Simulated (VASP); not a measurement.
# Mn (Im-3m) in VASP: further runs, part 2 of 2

VASP 6.6.1.

## (3) Single point, BLYP (volume scaled by 0.88)

Input file INCAR:

```
SYSTEM = Mn
PREC = Accurate ; ENCUT = 520
EDIFF = 1E-6 ; ISMEAR = -1
SIGMA = 0.1 ; LREAL = .False.
LASPH = .True. ; NELM = 60
ALGO = Normal ; ISIF = 2
LWAVE = .False. ; LCHARG = .False.
GGA = B5 ; ALDAX = 1.0
AGGAX = 1.0 ; AGGAC = 1.0
ALDAC = 0.0 ; NBANDS = 12
```

Input file KPOINTS:

```
regular mesh
0
Gamma
  18 18 18
  0 0 0
```

Input file POSCAR:

```
Mn
1.0
   -1.3511195585      1.3511195585      1.3511195585
    1.3511195585     -1.3511195585      1.3511195585
    1.3511195585      1.3511195585     -1.3511195585
Mn
1
Direct
    0.0000000000      0.0000000000      0.0000000000
```

Potentials or basis: VASP PAW PBE potentials, release 64 (Mn_pv).

The run is started by

```console
> cat potpaw_PBE.64/Mn_pv/POTCAR > POTCAR
> mpirun -np 1 vasp_std > vasp.out
```

OUTCAR:

```text
SYSTEM = Mn
   PREC = Accurate
   ENCUT = 520
   EDIFF = 1E-6
   ISMEAR = -1
   LREAL = .False.
   LASPH = .True.
   NELM = 60
   ISIF = 2
   GGA = B5

 ion  position               nearest neighbor table
   1  0.000  0.000  0.000-

  LATTYP: Found a body centered cubic cell.
 ALAT       =     2.7022391170

  Lattice vectors:

 A1 = (  -1.3511195585,   1.3511195585,   1.3511195585)
 A2 = (   1.3511195585,  -1.3511195585,   1.3511195585)
 A3 = (   1.3511195585,   1.3511195585,  -1.3511195585)

Analysis of symmetry for initial positions (statically):
=====================================================================
 Subroutine PRICEL returns:
 Original cell was already a primitive cell.

 Routine SETGRP: Setting up the symmetry group for a
 body centered cubic supercell.

 Subroutine GETGRP returns: Found 48 space group operations
 (whereof 48 operations were pure point group operations)
 out of a pool of 48 trial point group operations.

The static configuration has the point symmetry O_h .

Analysis of symmetry for dynamics (positions and initial velocities):
=====================================================================
 Subroutine PRICEL returns:
 Original cell was already a primitive cell.

 Routine SETGRP: Setting up the symmetry group for a
 body centered cubic supercell.

 Subroutine GETGRP returns: Found 48 space group operations
 (whereof 48 operations were pure point group operations)
 out of a pool of 48 trial point group operations.

The dynamic configuration has the point symmetry O_h .

 Subroutine INISYM returns: Found 48 space group operations
 (whereof 48 operations are pure point group operations),
 and found     1 'primitive' translations

----------------------------------------------------------------------------------------

                                     Primitive cell

  volume of cell :       9.8660

  direct lattice vectors                    reciprocal lattice vectors
    -1.351119558  1.351119558  1.351119558     0.000000000  0.370063476  0.370063476
     1.351119558 -1.351119558  1.351119558     0.370063476  0.000000000  0.370063476
     1.351119558  1.351119558 -1.351119558     0.370063476  0.370063476  0.000000000

  length of vectors
     2.340207722  2.340207722  2.340207722     0.523348786  0.523348786  0.523348786

  position of ions in fractional coordinates (direct lattice)
     0.000000000  0.000000000  0.000000000

  ion indices of the primitive-cell ions
   primitive index   ion index
                 1           1

----------------------------------------------------------------------------------------

 KPOINTS: regular mesh

Automatic generation of k-mesh.
 Grid dimensions read from file:
 generate k-points for:   18   18   18

 Generating k-lattice:

  Cartesian coordinates                     Fractional coordinates (reciprocal lattice)
     0.000000000  0.020559082  0.020559082     0.055555556  0.000000000  0.000000000
     0.020559082  0.000000000  0.020559082     0.000000000  0.055555556  0.000000000
     0.020559082  0.020559082  0.000000000     0.000000000  0.000000000  0.055555556

  Length of vectors
     0.029074933  0.029074933  0.029074933

  Shift w.r.t. Gamma in fractional coordinates (k-lattice)
     0.000000000  0.000000000  0.000000000

 Subroutine IBZKPT returns following result:
 ===========================================

 Found    195 irreducible k-points:

 Following reciprocal coordinates:
            Coordinates               Weight
  0.000000  0.000000  0.000000      1.000000
  0.055556  0.000000  0.000000     12.000000
  0.111111  0.000000  0.000000     12.000000
  0.166667  0.000000  0.000000     12.000000
  0.222222  0.000000  0.000000     12.000000
  0.277778  0.000000  0.000000     12.000000
[... 16 lines left out ...]
  0.333333  0.111111  0.000000     48.000000
  0.388889  0.111111  0.000000     48.000000
 [... further k-points ...]
   k-points           NKPTS =    195   k-points in BZ     NKDIM =    195   number of bands    NBANDS=     12
   number of dos      NEDOS =    301   number of ions     NIONS =      1
   total plane-waves  NPLWV =   5832
   dimension x,y,z NGX =    18 NGY =   18 NGZ =   18
   dimension x,y,z NGXF=    36 NGYF=   36 NGZF=   36
   ions per type =               1
   NGX,Y,Z   is equivalent  to a cutoff of  12.79, 12.79, 12.79 a.u.
   NGXF,Y,Z  is equivalent  to a cutoff of  25.57, 25.57, 25.57 a.u.
 SYSTEM =  Mn
   PREC   = accura    normal or accurate (medium, high low for compatibility)
   ISTART =      0    job   : 0-new  1-cont  2-samecut
   ICHARG =      2    charge: 1-file 2-atom 10-const
   ISPIN  =      1    spin polarized calculation?
   LNONCOLLINEAR =      F non collinear calculations
   LSORBIT =      F    spin-orbit coupling
   LASPH  =      T    aspherical Exc in radial PAW
   ENCUT  =  520.0 eV  38.22 Ry    6.18 a.u.   4.35  4.35  4.35*2*pi/ulx,y,z
   NELM   =     60;   NELMIN=  2; NELMDL= -5     # of ELM steps
   EDIFF  = 0.1E-05   stopping-criterion for ELM
   LREAL  =      F    real-space projection
   EDIFFG = 0.1E-04   stopping-criterion for IOM
   NSW    =      0    number of steps for IOM
   IBRION =     -1    ionic relax: 0-MD 1-quasi-New 2-CG
   NFREE  =      0    steps in history (QN), initial steepest desc. (CG)
   ISIF   =      2    stress and relaxation
   ISYM   =      2    0-nonsym 1-usesym 2-fastsym
   POTIM  = 0.5000    time-step for ionic-motion
   TEBEG  =    0.0;   TEEND  =   0.0 temperature during run
   PSTRESS=    0.0 pullay stress
   NELECT =      13.0000    total number of electrons
   NUPDOWN=      -1.0000    fix difference up-down
   EMIN   =  10.00;   EMAX   =-10.00  energy-range for DOS
   EFERMI =   0.00;   METHOD = LEGACY
   ISMEAR =    -1;   SIGMA  =   0.10  broadening in eV -4-tet -1-fermi 0-gaus
   EFERMI_NEDOS =   21; number of points for ismear=-14 and -15
   IALGO  =     38    algorithm
   IMIX   =      4    mixing-type and parameters
     AMIX     =   0.40;   BMIX     =  1.00
     AMIX_MAG =   1.60;   BMIX_MAG =  1.00
  volume/ion in A,a.u.               =       9.87        66.58
  Fermi-wavevector in a.u.,A,eV,Ry     =   1.794770  3.391624 43.827085  3.221200
  Thomas-Fermi vector in A             =   2.856658
   LORBIT       =      0    0 simple, 1 ext, 2 COOP (PROOUT), +10 PAW based schemes
   GGA     = B5    functional components
   LHFCALC =     F    Hartree Fock is set to
   AEXX    =    0.0000 exact exchange contribution
   IVDW    =     0    specifies the selected vdW correction
   LEPSILON=     F    determine dielectric tensor
   LRPA    =     F    only Hartree local field effects (RPA)
 non-spin polarized calculation
  energy-cutoff  :      520.00
  volume of cell :        9.87
 maximum number of plane-waves:       274
 NGX is ok and might be reduce to    18
   NGX =  9   NGY =  9   NGZ =  9

 number of electron      13.0000008 magnetization

 Free energy of the ion-electron system (eV)
  ---------------------------------------------------
  ext. energy  EPLUGINS =         0.00000000
  ---------------------------------------------------
  free energy    TOTEN  =        -7.54902998 eV

  energy without entropy =       -7.48279746  energy(sigma->0) =       -7.51591372

 E-fermi :  12.6303     XC(G=0): -13.9598

 val. band max:       12.6231357044   @ k =  -0.4444   0.4444   0.3333
 cond. band min:      12.6371150952   @ k =  -0.3333   0.3889   0.0556
 fundamental gap:      0.0139793908
 Fermi energy:        12.6303162051

 k-point     1 :       0.0000    0.0000    0.0000
  band No.  band energies     occupation
      1     -35.1773      2.00000
      2     -35.1773      2.00000
      3     -35.1773      2.00000
      4       3.8037      2.00000
      5      10.7932      2.00000
      6      10.7932      2.00000
      7      10.7932      2.00000
      8      13.0199      0.03983
      9      13.0199      0.03982
     10      37.3151      0.00000
     11      37.3151      0.00000
     12      37.3151      0.00000
[... 331 lines left out ...]
 k-point    24 :       0.3889    0.1111    0.0000
  band No.  band energies     occupation
      1     -36.1269      2.00000
      2     -35.5241      2.00000
      3     -35.2267      2.00000
      4       7.5579      2.00000
      5       9.2757      2.00000
      6      11.7741      1.99962
      7      12.9356      0.09017
      8      13.6992      0.00005
      9      15.9914      0.00000
     10      23.6948      0.00000
     11      30.5876      0.00000
     12      34.7106      0.00000

 [... further k-points ...]

------------------------ aborting loop because EDIFF is reached ----------------------------------------

  FORCE on cell =-STRESS in cart. coord.  units (eV):
  Direction    XX          YY          ZZ          XY          YZ          ZX
  --------------------------------------------------------------------------------------
  -------------------------------------------------------------------------------------
  Total        2.6079062      2.6079062      2.6079062      0.0000000      0.0000000      0.0000000
  in kB      423.5076021    423.5076021    423.5076021      0.0000000      0.0000000      0.0000000
  external PRESSURE =     423.5076021 kB  Pullay stress =       0.0000000 kB

 VOLUME and BASIS-vectors are now :
 -----------------------------------------------------------------------------
  energy-cutoff  :      520.00
  volume of cell :        9.87
      direct lattice vectors                 reciprocal lattice vectors
    -1.351119558  1.351119558  1.351119558     0.000000000  0.370063476  0.370063476
     1.351119558 -1.351119558  1.351119558     0.370063476  0.000000000  0.370063476
     1.351119558  1.351119558 -1.351119558     0.370063476  0.370063476  0.000000000

 POSITION                                       TOTAL-FORCE (eV/Angst)
 -----------------------------------------------------------------------------------
      0.00000      0.00000      0.00000         0.000000      0.000000      0.000000
 -----------------------------------------------------------------------------------
    total drift:                                0.000000      0.000000      0.000000

  FREE ENERGIE OF THE ION-ELECTRON SYSTEM (eV)
  ---------------------------------------------------
  free  energy   TOTEN  =        -7.5490299812 eV

  energy  without entropy=       -7.4827974599  energy(sigma->0) =       -7.51591372
```

It took 20 s on 1 thread of Intel Xeon Platinum 8375C at 2.90GHz (Ice Lake), shared host; peak memory 0.13 GiB.

Results:

```
Free energy : -7.5490 eV
Pressure    : 42.4 GPa
```

Caveat: the PAW data sets were made with another functional, which shifts forces and pressure a little; the run has no spin polarisation. Spin polarisation is off, so any magnetic state and its effect on volume and gap are missing.

## (4) Single point, BLYP (volume scaled by 0.92)

Input file INCAR:

```
  PREC = Accurate
  ENCUT = 520
  EDIFF = 1E-6
  ISMEAR = -1
  SIGMA = 0.1
  LREAL = False
  LASPH = True
  NELM = 80
  ALGO = Normal
  ISIF = 2
  LWAVE = False
  LCHARG = True
  GGA = B5
  ALDAX = 1.0
  AGGAX = 1.0
  AGGAC = 1.0
  ALDAC = 0.0
  LELF = True
  LVHAR = True
  NBANDS = 12
```

Input file KPOINTS:

```
Automatic mesh
0
Gamma
  18 18 18
```

Input file POSCAR:

```
Mn
1.0
   -1.3712884956      1.3712884956      1.3712884956
    1.3712884956     -1.3712884956      1.3712884956
    1.3712884956      1.3712884956     -1.3712884956
Mn
1
Direct
    0.0000000000      0.0000000000      0.0000000000
```

The run is started by

```console
> cat potpaw_PBE.64/Mn_pv/POTCAR > POTCAR
> mpirun -np 1 vasp_std > vasp.out
```

Run time: 22 s. Hardware: 1 thread of Intel Xeon Platinum 8375C at 2.90GHz (Ice Lake), shared host; peak memory 0.14 GiB.

Results (log left out):

```
Free energy : -7.6423 eV
Pressure    : 25.0 GPa
```

Levels at points of the mesh, in eV from the Fermi level:
| k point | band 4 | band 5 | band 6 | band 7 | band 8 | band 9 |
| --- | --- | --- | --- | --- | --- | --- |
| (0.00, 0.00, 0.00) | -8.62 | -1.73 | -1.73 | -1.73 | 0.37 | 0.37 |
| (0.50, 0.00, 0.00) | -5.14 | -3.25 | 0.35 | 0.69 | 0.99 | 2.02 |
| (0.50, 0.50, 0.50) | -5.02 | -5.02 | 1.63 | 1.63 | 1.63 | 11.13 |

Caveat: the PAW data sets were made with another functional, which shifts forces and pressure a little; the run has no spin polarisation. Spin polarisation is off, so any magnetic state and its effect on volume and gap are missing.

## (5) Single point, BLYP (volume scaled by 0.96)

Input file INCAR:

```
PREC = Accurate ; ENCUT = 520
EDIFF = 1E-6 ; ISMEAR = -1
SIGMA = 0.1 ; LREAL = F
LASPH = T ; NELM = 60
ALGO = Normal ; ISIF = 2
LWAVE = F ; LCHARG = T
GGA = B5 ; ALDAX = 1.0
AGGAX = 1.0 ; AGGAC = 1.0
ALDAC = 0.0 ; LELF = T
LVHAR = T ; NBANDS = 12
```

KPOINTS is that of step 4.

Input file POSCAR:

```
Mn
1.0
   -1.3908809783      1.3908809783      1.3908809783
    1.3908809783     -1.3908809783      1.3908809783
    1.3908809783      1.3908809783     -1.3908809783
Mn
1
Direct
    0.0000000000      0.0000000000      0.0000000000
```

The run is started by

```console
> cat potpaw_PBE.64/Mn_pv/POTCAR > POTCAR
> mpirun -np 1 vasp_std > vasp.out
```

Run time: 20 s. Hardware: 1 thread of Intel Xeon Platinum 8375C at 2.90GHz (Ice Lake), shared host; peak memory 0.13 GiB.

Results (log left out):

| Property | Result |
| --- | --- |
| Free energy | -7.6923 eV |
| Pressure | 11.2 GPa |

Levels at points of the mesh, in eV from the Fermi level:
| k point | band 3 | band 4 | band 5 | band 6 | band 7 | band 8 | band 9 | band 10 |
| --- | --- | --- | --- | --- | --- | --- | --- | --- |
| (0.00, 0.00, 0.00) | -47.82 | -8.42 | -1.63 | -1.63 | -1.63 | 0.36 | 0.36 | 23.99 |
| (0.50, 0.00, 0.00) | -47.83 | -4.89 | -3.06 | 0.33 | 0.65 | 0.92 | 1.89 | 9.36 |
| (0.50, 0.50, 0.50) | -48.36 | -4.72 | -4.72 | 1.53 | 1.53 | 1.53 | 10.75 | 10.75 |

Caveat: the PAW data sets were made with another functional, which shifts forces and pressure a little; the run has no spin polarisation.

## (6) The runs side by side

| cell | k mesh | gap on the mesh (eV) | pressure (GPa) |
| --- | --- | --- | --- |
| a = 2.442 Å, angles 109.5°, 1 atom | 15 × 15 × 15 | none | 0.1 |
| a = 2.340 Å, angles 109.5°, 1 atom | 18 × 18 × 18 | none | 42.4 |
| a = 2.375 Å, angles 109.5°, 1 atom | 18 × 18 × 18 | none | 25.0 |
| a = 2.409 Å, angles 109.5°, 1 atom | 18 × 18 × 18 | none | 11.2 |

Alike in all rows: task single point; level BLYP; potentials or basis VASP PAW PBE potentials, release 64 (Mn_pv); no spin polarisation; cutoff (eV) 520; smearing fermi-dirac 0.1 eV.

Caveats: the PAW data sets were made with another functional, which shifts forces and pressure a little; the run has no spin polarisation.

Absolute energies hang on the potentials; compare differences alone.
